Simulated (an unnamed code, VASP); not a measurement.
## Two plane-wave programs on VO2

File POSCAR:

```
VO2
1.0
    4.5170000000      0.0000000000      0.0000000000
    0.0000000000      4.5170000000      0.0000000000
    0.0000000000      0.0000000000      2.8720000000
O V
4 2
Direct
    0.3000000000      0.3000000000      0.0000000000
    0.2000000000      0.8000000000      0.5000000000
    0.7000000000      0.7000000000      0.0000000000
    0.8000000000      0.2000000000      0.5000000000
    0.0000000000      0.0000000000      0.0000000000
    0.5000000000      0.5000000000      0.5000000000
```

Contents of INCAR.step1:

```
  ALGO = Normal
  EDIFF = 1E-5
  ENCUT = 660
  GGA = PE
  GGA_COMPAT = F
  ISMEAR = 0
  ISPIN = 2
  LASPH = T
  LCHARG = F
  LDAU = T
  LDAUJ = 0 0
  LDAUL = -1 2
  LDAUTYPE = 2
  LDAUU = 0 3.25
  LMAXMIX = 4
  LREAL = F
  LWAVE = T
  MAGMOM = -0.09 -0.09 -0.09 -0.09 1.01 1.01
  NBANDS = 38
  NELM = 200
  PREC = Accurate
  SIGMA = 0.05
```

File INCAR.step2:

```
  ALGO = Normal
  EDIFF = 1E-6
  ENCUT = 660
  GGA_COMPAT = F
  ISIF = 2
  ISMEAR = 0
  ISPIN = 2
  ISTART = 1
  LASPH = T
  LCHARG = F
  LDAU = T
  LDAUJ = 0 0
  LDAUL = -1 2
  LDAUPRINT = 1
  LDAUTYPE = 2
  LDAUU = 0 3.25
  LMAXMIX = 4
  LMIXTAU = T
  LORBIT = 11
  LREAL = F
  LWAVE = F
  MAGMOM = -0.09 -0.09 -0.09 -0.09 1.01 1.01
  METAGGA = R2SCAN
  NBANDS = 38
  NELM = 200
  PREC = Accurate
  SIGMA = 0.05
```

File KPOINTS:

```
k-points
0
Gamma
  4 4 7
```

Input for the unnamed code:

```yaml
crystal:
  lattice:
    - [4.517, 0.0, 0.0]
    - [0.0, 4.517, 0.0]
    - [0.0, 0.0, 2.872]
  atoms:
    - { symbol: O, position: [0.3, 0.3, 0.0] }
    - { symbol: O, position: [0.2, 0.8, 0.5] }
    - { symbol: O, position: [0.7, 0.7, 0.0] }
    - { symbol: O, position: [0.8, 0.2, 0.5] }
    - { symbol: V, position: [0.0, 0.0, 0.0] }
    - { symbol: V, position: [0.5, 0.5, 0.5] }
hamiltonian:
  xc: r2scan
  pseudopotentials: { kind: paw }
  hubbard: { sites: [{ species: V, l: d, u_eff: 3.25 }] }
basis:
  ecutwfc: 500
kpoints:
  mp_grid: { grid: [4, 4, 7] }
scf:
  occupations: { method: gaussian, width: 0.05 }
  lower_state_search: "off"
output:
  forces: true
  stress: true
  write_density: true
  write_potential: true
  elf: true
  volumetric_format: npy
magnetization:
  spin_polarized: true
```

Alike in both runs: task single point; functional r2SCAN; k mesh 4 × 4 × 7; occupations gaussian, width 0.05 eV; collinear spin; Hubbard terms V d U = 3.25 eV.

|  | VASP | unnamed code |
| --- | --- | --- |
| version | VASP 6.6.1 | unnamed code |
| potentials or method | VASP PAW PBE potentials, release 64 (O, V_sv) | PAW, plane waves, scalar-relativistic |
| plane-wave cutoff (eV) | 660 | 500 |
| valence electrons in the cell | 50 | 50 |

The unnamed code gave:

| Item | Value |
| --- | --- |
| pressure (GPa) | 4.4 |
| traceless stress, the component that is largest in VASP (GPa) | -0.36 |
| rms of the force components (eV/Å) | 0.165 |
| net moment per atom (μB) | 0.33 |
| size of the moment on the site where the two differ most (μB) | 0.92 |

Question: Which values does VASP return?

Answer: Pressure (GPa): 9.3; traceless stress, the component that is largest in VASP (GPa): 11.67; rms of the force components (eV/Å): 0.150; net moment per atom (μB): 0.33; size of the moment on the site where the two differ most (μB): 1.07.

VASP's potentials were made for PBE, not for r2SCAN. Site moments also hang on the region over which each program counts them. The programs project onto different local orbitals, so the same U acts differently, and such runs can settle in different states. Atom by atom the forces differ by 0.315 eV/Å (rms over components). The unnamed code's warnings: filled band counts differ across k points, no starting moments.

How long it took:

|  | unnamed code | VASP |
| --- | --- | --- |
| wall time | 11 s | not given |
| run on | 2 threads | 1 core |
| processor | Intel Xeon Platinum 8488C (Sapphire Rapids) | virtual AMD Turin |
| launch command | `dft run input.yaml --threads 2 --pin off --max-ram 5120MiB --backend cpu --events-out ev --progress --plain --runs-dir out` | `mpirun -np 1 vasp_std > vasp.out` |

Each run was timed once on a shared host, so it is rough. A time includes anything else that the run computed. The unnamed code was a development build. These times show the scale of the cost.
